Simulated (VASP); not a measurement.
Crystal: PdPtSe2.

```
CELL_PARAMETERS angstrom
4.23326 0.00000 0.00000
-2.11663 3.66611 0.00000
0.00000 0.00000 5.79362
ATOMIC_POSITIONS crystal
Pd 0.66667 0.33333 0.93979
Pt 0.66667 0.33333 0.54964
Se 0.33333 0.66667 0.33424
Se 0.00000 0.00000 0.58986
```

The cell was generated, and may not be a known phase.

* Program: VASP 6.6.1
* Task: relaxation of cell and atoms
* Functional: PBE
* Potentials or basis: VASP PAW PBE potentials, release 64 (Pd, Pt, Se)
* Cutoff: 500 eV
* k mesh: 4 × 4 × 3
* Occupations: gaussian, width 0.15 eV
* Spin: no spin polarisation

At the start: pressure 9.4 GPa; volume 22.48 Å³/atom.

Task: Where does the relaxation end?

Result: Over 18 steps the energy falls by 861.0 meV/atom and the volume is 19.09 Å³/atom (-15.1 %); space group P3m1 (No. 156, to 0.1 Å) before, P-3m1 (No. 164, to 0.1 Å).

The path:
| step | energy change (eV) | largest force (eV/Å) | pressure (GPa) | volume (Å³) |
| --- | --- | --- | --- | --- |
| 1 | 0.0000 | 6.8726 | 9.41 | 89.91 |
| 2 | -1.1993 | 1.0330 | -10.78 | 107.86 |
| 3 | -1.3824 | 2.0662 | -6.97 | 99.89 |
| 4 | -2.1810 | 2.5107 | -2.16 | 88.86 |
| 5 | -2.4918 | 2.9725 | 9.81 | 77.56 |
| 6 | -2.7670 | 2.4899 | 9.20 | 76.27 |
| 7 | -2.8914 | 2.7353 | 10.19 | 74.25 |
| 8 | -3.1982 | 1.7391 | 1.57 | 77.80 |
| 9 | -3.2591 | 1.2016 | -3.21 | 80.44 |
| 10 | -3.3232 | 0.9251 | -2.40 | 79.38 |
| 11 | -3.4156 | 0.4200 | 0.99 | 76.24 |
| 12 | -3.4159 | 0.4385 | 1.28 | 76.03 |
| 13 | -3.4279 | 0.3330 | 0.15 | 76.54 |
| 14 | -3.4312 | 0.2645 | -0.83 | 77.01 |
| 15 | -3.4385 | 0.2294 | -0.35 | 76.57 |
| 16 | -3.4422 | 0.1914 | 0.34 | 75.99 |
| 17 | -3.4439 | 0.0805 | -0.15 | 76.28 |
| 18 | -3.4440 | 0.0686 | -0.29 | 76.36 |

Final structure:
```
CELL_PARAMETERS angstrom
3.93884 0.00000 0.00000
-1.96942 3.41114 0.00000
0.00000 0.00000 5.68292
ATOMIC_POSITIONS crystal
Pd 0.66667 0.33333 0.97921
Pt 0.66667 0.33333 0.47921
Se 0.33333 0.66667 0.24587
Se 0.00000 0.00000 0.70923
```

Caveat: the k points lie up to 0.46 Å⁻¹ apart in the final cell; the volume moved by over 15 % at a fixed basis, so the end points are rough; the relaxation stopped at a loose force limit of 0.08 eV/Å, so its end isn't a converged minimum.

Timing: the PBE cell relaxation behind this (4 atoms in its input) took 5.6 min of wall time on one MPI rank of Intel Xeon 8481C. Command: `mpirun -np 1 vasp_std > vasp.out`. The host was shared with other jobs.
